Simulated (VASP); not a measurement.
Input of a VASP 6.6.1 run:

POSCAR

```
SiC
1.0
    3.1983704888      0.0000000000      0.0000000000
   -1.5991852444      2.7698700940      0.0000000000
    0.0000000000      0.0000000000      5.2500324147
Si C
2 2
Direct
    0.3333333333      0.6666666667     -0.0005389124
    0.6666666667      0.3333333333      0.4994610876
    0.3333333333      0.6666666667      0.3755389124
    0.6666666667      0.3333333333      0.8755389124
```

File INCAR.step1:

```
PREC = Accurate
ENCUT = 500
EDIFF = 1E-8
ISMEAR = 0
SIGMA = 0.01
LREAL = False
LASPH = True
NELM = 100
ALGO = Normal
LWAVE = True
LCHARG = False
GGA = PE
```

Contents of INCAR.step2:

```
PREC = Accurate
ENCUT = 500
EDIFF = 1E-8
ISMEAR = 0
SIGMA = 0.01
LREAL = False
LASPH = True
NELM = 1
ALGO = Exact
LWAVE = True
LCHARG = False
GGA = PE
NBANDS = 202
LOPTICS = True
ISTART = 1
```

INCAR.step3

```
PREC = Accurate
ENCUT = 500
EDIFF = 1E-8
ISMEAR = 0
SIGMA = 0.01
LREAL = False
LASPH = True
ALGO = EVGW0
LWAVE = False
LCHARG = False
GGA = PE
NELMGW = 1
NBANDS = 202
ENCUTGW = 150.0
NOMEGA = 96
PRECFOCK = Fast
ISTART = 1
NBANDSGW = 16
OMEGAMAX = 20
```

File KPOINTS:

```
Automatic mesh
0
Gamma
  6 6 4
```

Potentials or basis: VASP PAW PBE potentials, release 64 (Si_GW, C_GW).

The run is started by

```sh
$ cat potpaw_PBE.64/Si_GW/POTCAR potpaw_PBE.64/C_GW/POTCAR > POTCAR
$ cp INCAR.step1 INCAR
$ mpirun -np 1 vasp_std > vasp.out
$ cp INCAR.step2 INCAR
$ mpirun -np 1 vasp_std > vasp.out
$ cp INCAR.step3 INCAR
$ mpirun -np 1 vasp_std > vasp.out
```

**Question.** What does it give for the quasiparticle gap?

**Answer.** 3.18 eV.

**Question.** Predict the least direct quasiparticle gap.

**Answer.** 4.64 eV.

**Question.** Estimate the least direct gap of the starting levels on the mesh.

**Answer.** 3.74 eV.

**Question.** What does it give for the band gap of the starting levels on the mesh?

**Answer.** 2.48 eV.

Caveat: the k points lie up to 0.38 Å⁻¹ apart; bands, screening cutoff and mesh are small and nothing is extrapolated, so the quasiparticle values aren't converged.

Time and hardware: the VASP run behind this (4 atoms in its input) took 11 min of wall time on one MPI rank of Intel Xeon 6975P-C (Granite Rapids). The host was shared with other jobs.
